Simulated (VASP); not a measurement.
PbO, 4 atoms in the cell. It takes space group P6_3/mmc (No. 194, hexagonal). Conventional cell: a = 4.260 Å, b = 4.260 Å, c = 5.277 Å, α = 90.00°, β = 90.00°, γ = 120.00°. Pb (site symmetry -6m2) has 5 O at 2.46 to 2.64 Å within 3.2 Å. Within 3.2 Å of O (site symmetry -6m2) lie 5 Pb at 2.46 to 2.64 Å. 

| Quantity | Value |
| --- | --- |
| Program | VASP 6.6.1 |
| Task | dielectric tensor |
| Functional | PBE |
| Potentials or basis | VASP PAW PBE potentials, release 64 (Pb_d, O) |
| Cutoff | 520 eV |
| k mesh | 6 × 6 × 4 |
| Occupations | gaussian, width 0.01 eV |
| Spin | no spin polarisation |
| Dipole correction | no |
| Further INCAR settings | ALGO = Normal; EDIFF = 1e-08 |

Potentials or basis: VASP PAW PBE potentials, release 64 (Pb_d, O).

Command:

```bash
$ cat potpaw_PBE.64/Pb_d/POTCAR potpaw_PBE.64/O/POTCAR > POTCAR
$ mpirun -np 1 vasp_std > vasp.out
```

Hardware: 1 thread of Intel(R) Xeon(R) Platinum 8375C CPU @ 2.90GHz (Ice Lake), with other jobs on the host.

Problem. Estimate the wall time of this run.

Solution. Run time: 9.6 min on 1 thread of Intel(R) Xeon(R) Platinum 8375C CPU @ 2.90GHz (Ice Lake) (shared host), peak memory 0.36 GiB. Counts: scf iterations 176, k points 21.
